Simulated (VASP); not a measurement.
# PtS2 in VASP: single point with PBE

Aim: the single point of PtS2 with PBE.

All numbers are computed with VASP 6.6.1; they aren't measurements. Logs are shortened: lines on timing, memory, paths and dates and some standing lists are left out, and cuts for length are marked.

### 1 The cell of the first run

The cell holds a slab with vacuum, 3 atoms: a = 3.538 Å, b = 3.561 Å, c = 29.685 Å, α = 90.00°, β = 90.00°, γ = 120.64°.

### 2 Single point, PBE (shear xy strain -1.5%)

Input file INCAR:

```
SYSTEM = PtS2
PREC = Accurate ; ENCUT = 520
EDIFF = 1E-6 ; ISMEAR = -1
SIGMA = 0.02 ; LREAL = .FALSE.
LASPH = .TRUE. ; NELM = 60
ALGO = Normal ; ISIF = 2
LWAVE = .FALSE. ; LCHARG = .FALSE.
LDIPOL = .TRUE. ; IDIPOL = 3
DIPOL = 0.5 0.5 0.303 ; GGA = PE
NBANDS = 18
```

Input file KPOINTS:

```
Automatic mesh
0
G
  12 12 1
  0 0 0
```

Input file POSCAR:

```
PtS2
1.0
    3.5380032266     -0.0265350242      0.0000000000
   -1.7919816184      3.0772681850      0.0000000000
    0.0000000000      0.0000000000     29.6849614792
Pt S
1 2
Direct
    0.0000000000      0.0000000000      0.3031838194
    0.3306574663      0.6666385388      0.3449471717
    0.6693425337      0.3333614612      0.2614204671
```

Potentials or basis: VASP PAW PBE potentials, release 64 (Pt, S).

Started as:

```bash
$ cat potpaw_PBE.64/Pt/POTCAR potpaw_PBE.64/S/POTCAR > POTCAR
$ mpirun -np 1 vasp_std > vasp.out
```

OUTCAR:

```text
SYSTEM = PtS2
   PREC = Accurate
   ENCUT = 520
   EDIFF = 1E-6
   ISMEAR = -1
   LREAL = .FALSE.
   LASPH = .TRUE.
   NELM = 60
   ISIF = 2
   GGA = PE

 ion  position               nearest neighbor table
   1  0.000  0.000  0.303-   3 2.39   2 2.39   3 2.39   2 2.39   3 2.39   2 2.39
   2  0.331  0.667  0.345-   1 2.39   1 2.39   1 2.39
   3  0.669  0.333  0.261-   1 2.39   1 2.39   1 2.39

  LATTYP: Found a simple monoclinic cell.
 ALAT       =     3.5150482607
 B/A-ratio  =     8.4451077988
 C/A-ratio  =     1.0065587921
 COS(beta)  =    -0.4902045492

  Lattice vectors:

 A1 = (   1.7460216082,   3.0507331608,   0.0000000000)
 A2 = (   0.0000000000,   0.0000000000, -29.6849614792)
 A3 = (  -3.5380032266,   0.0265350242,   0.0000000000)

Analysis of symmetry for initial positions (statically):
=====================================================================
 Subroutine PRICEL returns:
 Original cell was already a primitive cell.

 Routine SETGRP: Setting up the symmetry group for a
 simple monoclinic supercell.

 Subroutine GETGRP returns: Found  2 space group operations
 (whereof  1 operations were pure point group operations)
 out of a pool of  4 trial point group operations.

The static configuration has the point symmetry C_1 .
 The point group associated with its full space group is S_2 .

Analysis of symmetry for dynamics (positions and initial velocities):
=====================================================================
 Subroutine PRICEL returns:
 Original cell was already a primitive cell.

 Routine SETGRP: Setting up the symmetry group for a
 simple monoclinic supercell.

 Subroutine GETGRP returns: Found  2 space group operations
 (whereof  1 operations were pure point group operations)
 out of a pool of  4 trial point group operations.

The dynamic configuration has the point symmetry C_1 .
 The point group associated with its full space group is S_2 .

 Subroutine INISYM returns: Found  2 space group operations
 (whereof  1 operations are pure point group operations),
 and found     1 'primitive' translations

----------------------------------------------------------------------------------------

                                     Primitive cell

  volume of cell :     321.7801

  direct lattice vectors                    reciprocal lattice vectors
     3.538003227 -0.026535024  0.000000000     0.283885163  0.165314481  0.000000000
    -1.791981618  3.077268185  0.000000000     0.002447918  0.326389045  0.000000000
     0.000000000  0.000000000 29.684961479     0.000000000  0.000000000  0.033687091

  length of vectors
     3.538102732  3.561007948 29.684961479     0.328511284  0.326398224  0.033687091

  position of ions in fractional coordinates (direct lattice)
     0.000000000  0.000000000  0.303183819
     0.330657466  0.666638539  0.344947172
     0.669342534  0.333361461  0.261420467

  ion indices of the primitive-cell ions
   primitive index   ion index
                 1           1
                 2           2
                 3           3

----------------------------------------------------------------------------------------

 KPOINTS: Automatic mesh

Automatic generation of k-mesh.
 Grid dimensions read from file:
 generate k-points for:   12   12    1

 Generating k-lattice:

  Cartesian coordinates                     Fractional coordinates (reciprocal lattice)
     0.023657097  0.013776207  0.000000000     0.083333333 -0.000000000  0.000000000
     0.000203993  0.027199087  0.000000000     0.000000000  0.083333333  0.000000000
     0.000000000  0.000000000  0.033687091     0.000000000  0.000000000  1.000000000

  Length of vectors
     0.027375940  0.027199852  0.033687091

  Shift w.r.t. Gamma in fractional coordinates (k-lattice)
     0.000000000  0.000000000  0.000000000

 Subroutine IBZKPT returns following result:
 ===========================================

 Found     74 irreducible k-points:

 Following reciprocal coordinates:
            Coordinates               Weight
  0.000000  0.000000  0.000000      1.000000
  0.083333 -0.000000  0.000000      2.000000
  0.166667  0.000000  0.000000      2.000000
  0.250000  0.000000  0.000000      2.000000
  0.333333  0.000000  0.000000      2.000000
  0.416667 -0.000000  0.000000      2.000000
[... 16 lines left out ...]
  0.250000  0.166667  0.000000      2.000000
  0.333333  0.166667  0.000000      2.000000
 [... further k-points ...]
   k-points           NKPTS =     74   k-points in BZ     NKDIM =     74   number of bands    NBANDS=     18
   number of dos      NEDOS =    301   number of ions     NIONS =      3
   total plane-waves  NPLWV = 175616
   dimension x,y,z NGX =    28 NGY =   28 NGZ =  224
   dimension x,y,z NGXF=    56 NGYF=   56 NGZF=  448
   ions per type =               1   2
   NGX,Y,Z   is equivalent  to a cutoff of  13.16, 13.07, 12.54 a.u.
   NGXF,Y,Z  is equivalent  to a cutoff of  26.31, 26.14, 25.09 a.u.
 SYSTEM =  PtS2
   PREC   = accura    normal or accurate (medium, high low for compatibility)
   ISTART =      0    job   : 0-new  1-cont  2-samecut
   ICHARG =      2    charge: 1-file 2-atom 10-const
   ISPIN  =      1    spin polarized calculation?
   LNONCOLLINEAR =      F non collinear calculations
   LSORBIT =      F    spin-orbit coupling
   LASPH  =      T    aspherical Exc in radial PAW
   ENCUT  =  520.0 eV  38.22 Ry    6.18 a.u.   6.58  6.62 55.19*2*pi/ulx,y,z
   NELM   =     60;   NELMIN=  2; NELMDL= -5     # of ELM steps
   EDIFF  = 0.1E-05   stopping-criterion for ELM
   LREAL  =      F    real-space projection
   EDIFFG = 0.1E-04   stopping-criterion for IOM
   NSW    =      0    number of steps for IOM
   IBRION =     -1    ionic relax: 0-MD 1-quasi-New 2-CG
   NFREE  =      0    steps in history (QN), initial steepest desc. (CG)
   ISIF   =      2    stress and relaxation
   ISYM   =      2    0-nonsym 1-usesym 2-fastsym
   POTIM  = 0.5000    time-step for ionic-motion
   TEBEG  =    0.0;   TEEND  =   0.0 temperature during run
   PSTRESS=    0.0 pullay stress
   NELECT =      22.0000    total number of electrons
   NUPDOWN=      -1.0000    fix difference up-down
   EMIN   =  10.00;   EMAX   =-10.00  energy-range for DOS
   EFERMI =   0.00;   METHOD = LEGACY
   ISMEAR =    -1;   SIGMA  =   0.02  broadening in eV -4-tet -1-fermi 0-gaus
   EFERMI_NEDOS =   21; number of points for ismear=-14 and -15
   IALGO  =     38    algorithm
   IMIX   =      4    mixing-type and parameters
     AMIX     =   0.40;   BMIX     =  1.00
     AMIX_MAG =   1.60;   BMIX_MAG =  1.00
  volume/ion in A,a.u.               =     107.26       723.83
  Fermi-wavevector in a.u.,A,eV,Ry     =   0.669416  1.265013  6.097010  0.448118
  Thomas-Fermi vector in A             =   1.744624
   LORBIT       =      0    0 simple, 1 ext, 2 COOP (PROOUT), +10 PAW based schemes
   GGA     = PE    functional components
[... 5 lines left out ...]
 non-spin polarized calculation
  energy-cutoff  :      520.00
  volume of cell :      321.78
 maximum number of plane-waves:      8765
 NGX is ok and might be reduce to    28
   NGX = 13   NGY = 13   NGZ =111

 dipolmoment           0.000000      0.000000     -0.000000 electrons x Angstroem

 number of electron      22.0000000 magnetization

 dipolmoment           0.000000      0.000000      0.000011 electrons x Angstroem

 Free energy of the ion-electron system (eV)
  ---------------------------------------------------
  ext. energy  EPLUGINS =         0.00000000
  ---------------------------------------------------
  free energy    TOTEN  =       -15.44879683 eV

  energy without entropy =      -15.44879683  energy(sigma->0) =      -15.44879683

 E-fermi :  -3.7982     XC(G=0):  -2.2682

 val. band max:       -4.2456294160   @ k =   0.0833   0.0833   0.0000
 cond. band min:      -2.4477478186   @ k =  -0.2500   0.2500   0.0000
 fundamental gap:      1.7978815973
 Fermi energy:        -3.7981709063

 k-point     1 :       0.0000    0.0000    0.0000
  band No.  band energies     occupation
      1     -18.3143      2.00000
      2     -16.0948      2.00000
      3      -9.8399      2.00000
      4      -9.7919      2.00000
      5      -9.5383      2.00000
      6      -7.1794      2.00000
[... 10 lines left out ...]
     17       2.0410      0.00000
     18       2.3982      0.00000

 k-point     2 :       0.0833   -0.0000    0.0000
  band No.  band energies     occupation
      1     -18.2250      2.00000
      2     -16.1133      2.00000
      3      -9.7999      2.00000
      4      -9.7753      2.00000
      5      -9.4553      2.00000
      6      -7.2645      2.00000
[... 10 lines left out ...]
     17       2.3039      0.00000
     18       2.5544      0.00000

 k-point     3 :       0.1667    0.0000    0.0000
  band No.  band energies     occupation
      1     -17.9680      2.00000
      2     -16.1641      2.00000
      3      -9.7676      2.00000
      4      -9.6343      2.00000
      5      -9.2196      2.00000
      6      -7.6945      2.00000
[... 10 lines left out ...]
     17       2.7437      0.00000
     18       2.7896      0.00000

 k-point     4 :       0.2500    0.0000    0.0000
  band No.  band energies     occupation
      1     -17.5805      2.00000
      2     -16.2323      2.00000
      3      -9.7022      2.00000
      4      -9.4573      2.00000
      5      -8.9365      2.00000
      6      -8.3189      2.00000
[... 375 lines left out ...]
      4      -9.4760      2.00000
      5      -8.8719      2.00000
      6      -8.1191      2.00000
[... 10 lines left out ...]
     17       3.4305      0.00000
     18       3.6199      0.00000

 k-point    23 :       0.2500    0.1667    0.0000
  band No.  band energies     occupation
      1     -16.9572      2.00000
      2     -16.3287      2.00000
      3      -9.7422      2.00000
      4      -9.4374      2.00000
      5      -8.8017      2.00000
      6      -8.1486      2.00000
[... 10 lines left out ...]
     17       4.2115      0.00000
     18       4.3107      0.00000

 k-point    24 :       0.3333    0.1667    0.0000
  band No.  band energies     occupation
      1     -16.6445      2.00000
      2     -16.3362      2.00000
      3     -10.1614      2.00000
      4      -9.3880      2.00000
      5      -8.6173      2.00000
      6      -7.9149      2.00000
[... 10 lines left out ...]
     17       4.6338      0.00000
     18       5.1931      0.00000

 [... further k-points ...]

------------------------ aborting loop because EDIFF is reached ----------------------------------------

 vacuum level on the upper side and lower side of the slab       (xc-potential included)        -0.006        -0.006

  FORCE on cell =-STRESS in cart. coord.  units (eV):
  Direction    XX          YY          ZZ          XY          YZ          ZX
  --------------------------------------------------------------------------------------
  -------------------------------------------------------------------------------------
  Total        0.8696977      0.8701126      0.1880027      0.3300272     -0.0000348     -0.0132759
  in kB        4.3303176      4.3323836      0.9360857      1.6432405     -0.0001735     -0.0661020
  external PRESSURE =       3.1995956 kB  Pullay stress =       0.0000000 kB

 VOLUME and BASIS-vectors are now :
 -----------------------------------------------------------------------------
  energy-cutoff  :      520.00
  volume of cell :      321.78
      direct lattice vectors                 reciprocal lattice vectors
     3.538003227 -0.026535024  0.000000000     0.283885163  0.165314481  0.000000000
    -1.791981618  3.077268185  0.000000000     0.002447918  0.326389045  0.000000000
     0.000000000  0.000000000 29.684961479     0.000000000  0.000000000  0.033687091

 POSITION                                       TOTAL-FORCE (eV/Angst)
 -----------------------------------------------------------------------------------
      0.00000      0.00000      9.00000        -0.000000      0.000000      0.000000
     -0.02474      2.04265     10.23974        -0.005394     -0.000063      0.084019
      1.77076      1.00808      7.76026         0.005394      0.000063     -0.084019
 -----------------------------------------------------------------------------------
    total drift:                               -0.000000      0.000000      0.000129

  FREE ENERGIE OF THE ION-ELECTRON SYSTEM (eV)
  ---------------------------------------------------
  free  energy   TOTEN  =       -15.4487968289 eV

  energy  without entropy=      -15.4487968288  energy(sigma->0) =      -15.44879683

 vacuum level on the upper side and lower side of the slab         2.074         2.074
```

It took 9.3 min on 1 thread of Intel Xeon Platinum 8259CL at 2.50GHz (Skylake/Cascade Lake), shared host; peak memory 0.72 GiB.

What came out:

```yaml
Free_energy: -15.4488 eV
Largest_force: 0.084 eV/Å
Band_gap_on_the_k_mesh: 1.80 eV (least direct gap 1.95 eV)
```

Forces in eV/Å, atoms in the order of the input:
```
Pt   0.000  0.000  0.000
S   -0.005  0.000  0.084
S    0.005  0.000 -0.084
```

Caveat: the cell differs from its parent crystal (shear xy strain -1.5%); spin-orbit coupling is left out, which moves the levels of the heavy elements.
